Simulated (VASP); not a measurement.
# HfO2: relaxation of cell and atoms with PBE

Crystal: HfO2.

```xyz
3
Lattice="3.6169 0.0000 0.0000 1.8084 3.1323 0.0000 1.8084 1.0441 2.9531" Properties=species:S:1:pos:R:3 pbc="T T T"
Hf    0.0000    0.0000    0.0000
O     1.8084    1.0441    0.7383
O     5.4253    3.1323    2.2149
```

- Program: VASP 6.6.1
- Task: relaxation of cell and atoms
- Functional: PBE
- Potentials or basis: VASP PAW PBE potentials, release 64 (Hf_pv, O)
- Cutoff: 600 eV
- k mesh: 7 × 7 × 7
- Occupations: gaussian, width 0.05 eV
- Spin: no spin polarisation
- Dipole correction: no
- Further INCAR settings: ALGO = Normal; EDIFF = 1e-07; IBRION = 2; EDIFFG = -0.02; NSW = 60; ISIF = 3

The relaxed volume is 10.87 Å³/atom. The relaxed cell is a = 3.586 Å, b = 3.586 Å, c = 3.586 Å, α = 60.00°, β = 60.00°, γ = 60.00°. The space group after relaxing (to 0.1 Å) is Fm-3m (No. 225). The energy gained by relaxing is 5.7 meV/atom. The ionic steps are 3 and the pressure after relaxing is -0.1 GPa. The band gap on the k mesh is 3.97 eV (least direct gap 4.16 eV).

The path:
```csv
step,energy change (eV),largest force (eV/Å),pressure (GPa),volume (Å³)
1,0.0000,0.0000,-6.23,33.46
2,0.0194,0.0000,10.18,31.40
3,-0.0172,0.0000,-0.06,32.60
```

Final structure:
```xyz
3
Lattice="3.5857 0.0000 0.0000 1.7928 3.1053 0.0000 1.7928 1.0351 2.9277" Properties=species:S:1:pos:R:3 pbc="T T T"
Hf    0.0000    0.0000    0.0000
O     1.7928    1.0351    0.7319
O     5.3785    3.1053    2.1958
```

Levels at points of the mesh, in eV from the valence-band top:
```
           k point  band 9  band 10  band 11  band 12  band 13  band 14
(0.00, 0.00, 0.00)   -0.52    -0.52    -0.52     3.97     3.97     5.92
```

Wall time 66 s on 1 thread of Intel Xeon 8481C (shared host), peak memory 0.18 GiB.

Caveat: spin-orbit coupling is left out, which moves the levels of the heavy elements; an odd mesh through Γ misses points on the zone boundary, where band edges can lie. PBE gaps usually lie below the measured ones, often by a third to a half.
